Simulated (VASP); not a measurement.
**Si: electric field gradients with LDA**

Crystal: Si.

```xyz
2
Lattice="0.0000 2.6883 2.7155 2.6883 0.0000 2.7155 2.6883 2.6883 0.0000" Properties=species:S:1:pos:R:3 pbc="T T T"
Si    2.6883    2.6883    2.7155
Si    4.0325    4.0325    4.0732
```

This cell differs from its parent crystal: equal xx and yy strain of -1 %.

```
Program                : VASP 6.6.1
Task                   : electric field gradients
Functional             : LDA
Potentials or basis    : VASP PAW LDA potentials, release 64 (Si)
Cutoff                 : 400 eV
k mesh                 : 12 × 12 × 12
Occupations            : fermi-dirac, width 0.08 eV
Spin                   : no spin polarisation
Dipole correction      : no
Further INCAR settings : ALGO = Normal; EDIFF = 1e-08; NBANDS = 11
```

```yaml
Pressure: 0.4 GPa
Band_gap_on_the_k_mesh: 0.38 eV (least direct gap 2.50 eV)
Largest_electric_field_gradient_by_atom: Si -0.07 V/Å²
```

Stress tensor (GPa, compression positive):
```
 0.75  0.00  0.00
 0.00  0.75  0.00
 0.00  0.00 -0.22
```

Levels at points of the mesh, in eV from the valence-band top:
```
           k point  band 1  band 2  band 3  band 4  band 5  band 6  band 7  band 8
(0.00, 0.00, 0.00)  -12.12   -0.07    0.00    0.00    2.50    2.50    2.53    3.41
(0.50, 0.00, 0.00)   -9.73   -7.11   -1.29   -1.19    1.47    3.22    3.30    7.52
(0.50, 0.50, 0.00)   -7.94   -7.94   -2.88   -2.88    0.60    0.60   10.14   10.14
(0.50, 0.00, 0.50)   -7.88   -7.88   -2.95   -2.95    0.52    0.52   10.10   10.10
```

Wall time 54 s on 1 thread of Intel(R) Xeon(R) Processor (Emerald Rapids) (shared host), peak memory 0.16 GiB.

Caveat: the cell differs from its parent crystal (equal xx and yy strain of -1 %); without QUAD_EFG the Cq values of the log hold for a quadrupole moment of 1 mb, not for the nuclei. A k mesh can miss the band edges.
